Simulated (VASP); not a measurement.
# AlN in VASP: a series of runs, part 2 of 2

VASP 6.6.1. Earlier steps stand in the parts before.

## (3) Single point, PBE+D3(BJ)

Input file INCAR:

```
SYSTEM = AlN
ALGO = Normal ; DIPOL = 0.5 0.5 0.409
EDIFF = 1E-6 ; ENCUT = 520
GGA = PE ; GGA_COMPAT = .FALSE.
IDIPOL = 3 ; ISIF = 2
ISMEAR = 0 ; IVDW = 12
LASPH = .TRUE. ; LCHARG = .FALSE.
LDIPOL = .TRUE. ; LREAL = .FALSE.
LWAVE = .FALSE. ; NBANDS = 16
NELM = 120 ; NELMDL = -8
PREC = Accurate ; SIGMA = 0.05
```

Input file KPOINTS:

```
k-points
0
G
  9 9 1
  0 0 0
```

Input file POSCAR:

```
AlN
1.0
    3.1210849907      0.0000000000      0.0000000000
   -1.5605424954      2.7029388893      0.0000000000
    0.0000000000      0.0000000000     17.5000000000
Al N
2 2
Direct
    0.3333333333      0.6666666667      0.2571428571
    0.7777777778      0.2222222222      0.5600000000
    0.6666666667      0.3333333333      0.2571428571
    0.4444444444      0.5555555556      0.5600000000
```

Potentials or basis: VASP PAW PBE potentials, release 64 (Al, N).

Launch:

```sh
$ cat potpaw_PBE.64/Al/POTCAR potpaw_PBE.64/N/POTCAR > POTCAR
$ mpirun -np 1 vasp_std > vasp.out
```

Run time: 47 s. Hardware: 1 thread of Intel Xeon 6975P-C (Granite Rapids), shared host; peak memory 0.28 GiB.

Results (log left out):

- Free energy: -28.1598 eV
- Largest force: 0.035 eV/Å
- Band gap on the k mesh: 2.61 eV, indirect (least direct gap 3.33 eV)
- Dispersion energy per atom: -0.105 eV

Forces on the atoms (eV/Å):
```
Al   0.000  0.000  0.035
Al   0.000  0.000 -0.035
N    0.001 -0.001  0.006
N   -0.001  0.001 -0.006
```

Levels at points of the mesh, in eV from the valence-band top:
```
           k point  band 4  band 5  band 6  band 7  band 8  band 9  band 10  band 11  band 12  band 13
(0.00, 0.00, 0.00)   -2.19   -0.72   -0.72   -0.72   -0.72    2.61     3.36     4.85     5.80     6.15
```

## (4) Single point, PBE+D3(BJ)

Input file INCAR:

```
SYSTEM = AlN
ALGO = Normal
DIPOL = 0.5 0.5 0.357
EDIFF = 1E-6
ENCUT = 520
GGA = PE
GGA_COMPAT = .FALSE.
IDIPOL = 3
ISIF = 2
ISMEAR = 0
IVDW = 12
LASPH = .TRUE.
LCHARG = .FALSE.
LDIPOL = .TRUE.
LREAL = .FALSE.
LWAVE = .FALSE.
NBANDS = 16
NELM = 120
NELMDL = -8
PREC = Accurate
SIGMA = 0.05
```

KPOINTS is that of step 3.

Input file POSCAR:

```
AlN
1.0
    3.1210849907      0.0000000000      0.0000000000
   -1.5605424954      2.7029388893      0.0000000000
    0.0000000000      0.0000000000     17.5000000000
Al N
2 2
Direct
    0.3333333333      0.6666666667      0.2571428571
    0.8888888889      0.1111111111      0.4571428571
    0.6666666667      0.3333333333      0.2571428571
    0.5555555556      0.4444444444      0.4571428571
```

Potentials or basis: VASP PAW PBE potentials, release 64 (Al, N).

Launch:

```sh
$ cat potpaw_PBE.64/Al/POTCAR potpaw_PBE.64/N/POTCAR > POTCAR
$ mpirun -np 1 vasp_std > vasp.out
```

OUTCAR:

```text
SYSTEM = AlN
   EDIFF = 1E-6
   ENCUT = 520
   GGA = PE
   ISIF = 2
   ISMEAR = 0
   IVDW = 12
   LASPH = .TRUE.
   LREAL = .FALSE.
   NELM = 120
   NELMDL = -8
   PREC = Accurate
 IVDW          = 12

 ion  position               nearest neighbor table
   1  0.333  0.667  0.257-   3 1.80   3 1.80   3 1.80
   2  0.889  0.111  0.457-   4 1.80   4 1.80   4 1.80
   3  0.667  0.333  0.257-   1 1.80   1 1.80   1 1.80
   4  0.556  0.444  0.457-   2 1.80   2 1.80   2 1.80

[... 667 lines left out ...]
  Direction    XX          YY          ZZ          XY          YZ          ZX
  --------------------------------------------------------------------------------------
  -------------------------------------------------------------------------------------
  Total      -0.16000    -0.12827     0.01390     0.02748     0.22697    -0.39312
  in kB      -1.73636    -1.39202     0.15080     0.29821     2.46319    -4.26637
  external pressure =       -0.99 kB  Pullay stress =        0.00 kB

 VOLUME and BASIS-vectors are now :
 -----------------------------------------------------------------------------
  energy-cutoff  :      520.00
  volume of cell :      147.63
      direct lattice vectors                 reciprocal lattice vectors
     3.121084991  0.000000000  0.000000000     0.320401400  0.184983834  0.000000000
    -1.560542495  2.702938889  0.000000000     0.000000000  0.369967669  0.000000000
     0.000000000  0.000000000 17.500000000     0.000000000  0.000000000  0.057142857

 POSITION                                       TOTAL-FORCE (eV/Angst)
 -----------------------------------------------------------------------------------
     -0.00000      1.80196      4.50000         0.009517     -0.005495      0.086934
      2.60090      0.30033      8.00000        -0.009517      0.005495     -0.086934
      1.56054      0.90098      4.50000         0.102811     -0.059358     -0.099493
      1.04036      1.20131      8.00000        -0.102811      0.059358      0.099493
 -----------------------------------------------------------------------------------
    total drift:                               -0.000001      0.000001     -0.000011

  FREE ENERGIE OF THE ION-ELECTRON SYSTEM (eV)
  ---------------------------------------------------
  free  energy   TOTEN  =       -28.2608188179 eV

  energy  without entropy=      -28.2608188179  energy(sigma->0) =      -28.26081882

 vacuum level on the upper side and lower side of the slab         3.156         3.156
```

OSZICAR:

```text
N       E                     dE             d eps       ncg     rms          rms(c)
DAV:   1     0.952160825131E+02    0.95216E+02   -0.56788E+03   800   0.747E+02
DAV:   2    -0.194497727113E+02   -0.11467E+03   -0.10261E+03  1184   0.171E+02
DAV:   3    -0.347903413980E+02   -0.15341E+02   -0.15179E+02  1072   0.698E+01
[... 17 lines left out ...]
DAV:  21    -0.277199898447E+02   -0.32528E-04   -0.46608E-06   888   0.118E-02    0.269E-03
DAV:  22    -0.277200031444E+02   -0.13300E-04   -0.82642E-07   808   0.499E-03    0.797E-04
DAV:  23    -0.277200075623E+02   -0.44180E-05   -0.19540E-07   680   0.209E-03    0.265E-04
DAV:  24    -0.277200087787E+02   -0.12164E-05   -0.73556E-08   672   0.112E-03    0.570E-05
DAV:  25    -0.277200088736E+02   -0.94894E-07   -0.12927E-08   792   0.497E-04
   1 F= -.28260819E+02 E0= -.28260819E+02  d E =-.796342E-14
```

Run time: 61 s. Hardware: 1 thread of Intel Xeon 6975P-C (Granite Rapids), shared host; peak memory 0.27 GiB.

What came out:

```
Free energy                : -28.2608 eV
Largest force              : 0.155 eV/Å
Band gap on the k mesh     : 2.30 eV, indirect (least direct gap 3.26 eV)
Dispersion energy per atom : -0.135 eV
```

Forces in eV/Å, atoms in the order of the input:
```
Al   0.010 -0.005  0.087
Al  -0.010  0.005 -0.087
N    0.103 -0.059 -0.099
N   -0.103  0.059  0.099
```
